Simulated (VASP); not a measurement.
Here is a VASP 6.6.1 calculation.

The input POSCAR:

```
Si
1.0
    3.8245911245      0.0000000000      0.0000000000
   -1.9122955623      3.3121930729      0.0000000000
    0.0000000000      0.0000000000      6.3253721289
Si
4
Direct
    0.3333333333      0.6666666667      0.0000226482
    0.6666666667      0.3333333333      0.5000226482
    0.3333333333      0.6666666667      0.3739773518
    0.6666666667      0.3333333333      0.8739773518
```

Contents of INCAR.step1:

```
  PREC = Accurate
  ENCUT = 550
  ISMEAR = 0
  SIGMA = 0.01
  LREAL = F
  LASPH = T
  NELM = 120
  NBANDS = 16
  GGA = PE
  ALGO = Normal
  EDIFF = 1E-5
  LWAVE = T
  LCHARG = F
  GGA_COMPAT = F
```

The input INCAR.step2:

```
  PREC = Accurate
  ENCUT = 550
  EDIFF = 1E-6
  ISMEAR = 0
  SIGMA = 0.01
  LREAL = F
  LASPH = T
  NELM = 120
  ALGO = Normal
  ISIF = 2
  LWAVE = F
  LCHARG = F
  METAGGA = R2SCAN
  LMIXTAU = T
  NBANDS = 16
  ISTART = 1
  GGA_COMPAT = F
```

KPOINTS

```
regular mesh
0
Gamma
  12 12 6
```

Potentials or basis: VASP PAW PBE potentials, release 64 (Si).

Command:

```sh
$ cat potpaw_PBE.64/Si/POTCAR > POTCAR
$ cp INCAR.step1 INCAR
$ mpirun -np 1 vasp_std > vasp.out
$ cp INCAR.step2 INCAR
$ mpirun -np 1 vasp_std > vasp.out
```

Question: Predict the band gap on the k mesh.

Answer: 0.61 eV (least direct gap 1.39 eV).

Question: What does it give for the pressure?

Answer: 0.4 GPa.

Question: Estimate the largest force.

Answer: 0.003 eV/Å.

Forces on the atoms (eV/Å):
```
Si   0.000  0.000  0.003
Si   0.000  0.000  0.003
Si   0.000  0.000 -0.003
Si   0.000  0.000 -0.003
```

Caveat: the PAW data sets were made with another functional, which shifts forces and pressure a little. A k mesh can miss the band edges.

The r2SCAN single point behind this (4 atoms in its input) needed 5.7 min of wall time on one MPI rank of Intel Xeon (Emerald Rapids). The host was shared with other jobs.
